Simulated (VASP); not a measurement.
Here is a VASP 6.6.1 calculation.

The input INCAR:

```
SYSTEM = CdS
  PREC = Accurate
  ENCUT = 450
  EDIFF = 1E-7
  ISMEAR = 0
  SIGMA = 0.02
  LREAL = .FALSE.
  LASPH = .TRUE.
  NELM = 120
  ALGO = Normal
  ISIF = 2
  LWAVE = .FALSE.
  LCHARG = .FALSE.
  GGA = PE
  IBRION = 2
  NSW = 60
  EDIFFG = -0.002
  GGA_COMPAT = .FALSE.
  NELMIN = 4
```

File KPOINTS:

```
regular mesh
0
G
  8 8 8
  0 0 0
```

The input POSCAR:

```
CdS
1.0
    0.0000000000      2.9930180601      2.9356813762
    2.9930180601      0.0000000000      2.9356813762
    2.9930180601      2.9930180601      0.0000000000
Cd S
1 1
Direct
    0.0000000000      0.0000000000      0.0000000000
    0.2500000000      0.2500000000      0.2500000000
```

Potentials or basis: VASP PAW PBE potentials, release 64 (Cd, S).

Run with:

```sh
$ cat potpaw_PBE.64/Cd/POTCAR potpaw_PBE.64/S/POTCAR > POTCAR
$ mpirun -np 1 vasp_std > vasp.out
```

Q: Estimate the band gap on the k mesh.

A: 0.98 eV.

Final structure:
```
CELL_PARAMETERS angstrom
0.00000 2.99302 2.93568
2.99302 0.00000 2.93568
2.99302 2.99302 0.00000
ATOMIC_POSITIONS crystal
Cd 0.00000 0.00000 0.00000
S 0.25000 0.25000 0.25000
```

Caveat: the cell differs from its parent crystal (strained cell).

Time and hardware: the PBE relaxation behind this (2 atoms in its input) took 75 s on one MPI rank of AMD EPYC 7R13. The host was shared with other jobs.
